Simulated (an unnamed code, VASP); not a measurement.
**One calculation of IrAuC6N6, two programs**

```xyz
14
Lattice="0.0000 5.0945 5.0945 5.0945 0.0000 5.0945 5.0945 5.0945 0.0000" Properties=species:S:1:pos:R:3 pbc="T T T"
Ir    5.0945    5.0945    5.0945
C     1.9170    5.0945    5.0945
C     5.0945    1.9170    5.0945
C     5.0945    5.0945    1.9170
C     8.2720    5.0945    5.0945
C     5.0945    8.2720    5.0945
C     5.0945    5.0945    8.2720
Au    0.0000    0.0000    0.0000
N     3.0870    5.0945    5.0945
N     5.0945    3.0870    5.0945
N     5.0945    5.0945    3.0870
N     7.1020    5.0945    5.0945
N     5.0945    7.1020    5.0945
N     5.0945    5.0945    7.1020
```

Alike in both runs: task single point; functional PBE; k mesh 4 × 4 × 4; occupations gaussian, width 0.1 eV; collinear spin.

```csv
,VASP,unnamed code
version,VASP 6.6.1,unnamed code
potentials or method,"VASP PAW PBE potentials, release 64 (Ir, C, Au, N)","scalar-relativistic, plane waves, PAW"
plane-wave cutoff (eV),520,420
valence electrons in the cell,74,90
```

|  | VASP | unnamed code | unnamed code less VASP |
| --- | --- | --- | --- |
| gap on the k mesh at the Fermi level (eV) | none | none | - |
| pressure (GPa) | 15.0 | 14.6 | -0.42 |
| rms of the force components (eV/Å) | 2.001 | 2.154 | +0.1531 |
| net moment per atom (μB) | 0.00 | 0.00 | 0.000 |

Atom by atom the forces differ by 0.174 eV/Å (rms over components). A gap of «none» marks a metal or a gap that the smearing closes. With one functional, cell and mesh, what is left measures potentials, basis and numerics. VASP's potentials hold 74 valence electrons a cell and the unnamed code's 90, so a difference there can come from the potentials and not from the codes. The unnamed code's warnings: seeded moment not kept.

Neither program's run includes spin-orbit coupling. Noted on VASP's run: the standard files for N, O and F lose accuracy on very short bonds.

Cost of the runs:

- unnamed code: 27 s of wall time on 1 thread of an Intel Xeon Platinum 8488C (Sapphire Rapids), started by `dft run input.yaml --threads 1 --pin off --max-ram 2560MiB --backend cpu --events-out ev --progress --plain --runs-dir out`.

Each time is that of a single run on a shared host, so it is rough. A time includes anything else that the run computed. The unnamed code was a development build.
